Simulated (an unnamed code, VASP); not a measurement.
# Two plane-wave programs on NaZr4

Contents of INCAR:

```
PREC = Accurate
ENCUT = 600
EDIFF = 1E-6
ISMEAR = 0
SIGMA = 0.1
LREAL = False
LASPH = True
NELM = 100
ALGO = Fast
ISIF = 3
LWAVE = False
LCHARG = False
GGA = PE
IBRION = 2
NSW = 90
EDIFFG = -0.04
```

KPOINTS

```
Automatic mesh
0
Gamma
  4 4 4
```

POSCAR

```
NaZr4
1.0
    4.5150403300      0.0000000000      0.0000000000
    0.0000000000      4.5150403300      0.0000000000
    0.0000000000      0.0000000000      4.5150403300
Na Zr
1 4
Direct
    0.0000000000      0.0000000000      0.0000000000
    0.5000000000      0.0000000000      0.0000000000
    0.0000000000      0.5000000000      0.0000000000
    0.0000000000      0.0000000000      0.5000000000
    0.5000000000      0.5000000000      0.5000000000
```

Input for the unnamed code:

```yaml
crystal:
  lattice:
    - [4.51504033, 0.0, 0.0]
    - [0.0, 4.51504033, 0.0]
    - [0.0, 0.0, 4.51504033]
  atoms:
    - { symbol: Na, position: [0.0, 0.0, 0.0] }
    - { symbol: Zr, position: [0.5, 0.0, 0.0] }
    - { symbol: Zr, position: [0.0, 0.5, 0.0] }
    - { symbol: Zr, position: [0.0, 0.0, 0.5] }
    - { symbol: Zr, position: [0.5, 0.5, 0.5] }
basis:
  ecutwfc: 420
kpoints:
  mp_grid: { grid: [4, 4, 4] }
hamiltonian:
  xc: pbe
scf:
  occupations: { method: gaussian, width: 0.1 }
  lower_state_search: "off"
output:
  forces: true
  stress: true
  eigenvalues: true
relax:
  adjacent_minimum: "off"
  f_tol: 0.04
  max_steps: 70
  cell: { stress_tol: 0.4 }
```

Alike in both runs: task relaxation of cell and atoms; functional PBE; k mesh 4 × 4 × 4; occupations gaussian, width 0.1 eV; no spin polarisation.

|  | VASP | unnamed code |
| --- | --- | --- |
| version | VASP 6.6.1 | unnamed code |
| potentials or method | VASP PAW PBE potentials, release 64 (Na_pv, Zr_sv), cutoff 600 eV | scalar-relativistic, plane waves, PAW |
| valence electrons in the cell | 55 | 57 |

```tsv
	VASP	unnamed code	unnamed code less VASP
gap on the k mesh at the Fermi level, each at its own relaxed structure (eV)	none	none	-
relaxed volume (Å³/atom)	25.10	25.04	-0.057
relaxed cell length with the largest relative difference (Å)	5.006	5.003	-0.0038
```

A gap of «none» marks a metal or a gap that the smearing closes. VASP's potentials hold 55 valence electrons a cell and the unnamed code's 57, so a difference there can come from the potentials and not from the codes.

Noted on VASP's run: the volume moved by over 15 %.

Cost of the runs:

|  | unnamed code | VASP |
| --- | --- | --- |
| wall time | 13 s | not given |
| run on | 1 thread | 1 core |
| processor | Arm Neoverse V2 | Intel Xeon 6975P-C (Granite Rapids) |
| launch command | `dft run input.yaml --threads 1 --pin off --max-ram 2048MiB --backend cpu --events-out ev --progress --plain --runs-dir out` | `mpirun -np 1 vasp_std > vasp.out` |

Each time is that of a single run on a host shared with other jobs, which can slow it. The unnamed code's time covers its whole relaxation, of 6 steps. The unnamed code was a development build. These times show the scale of the cost.
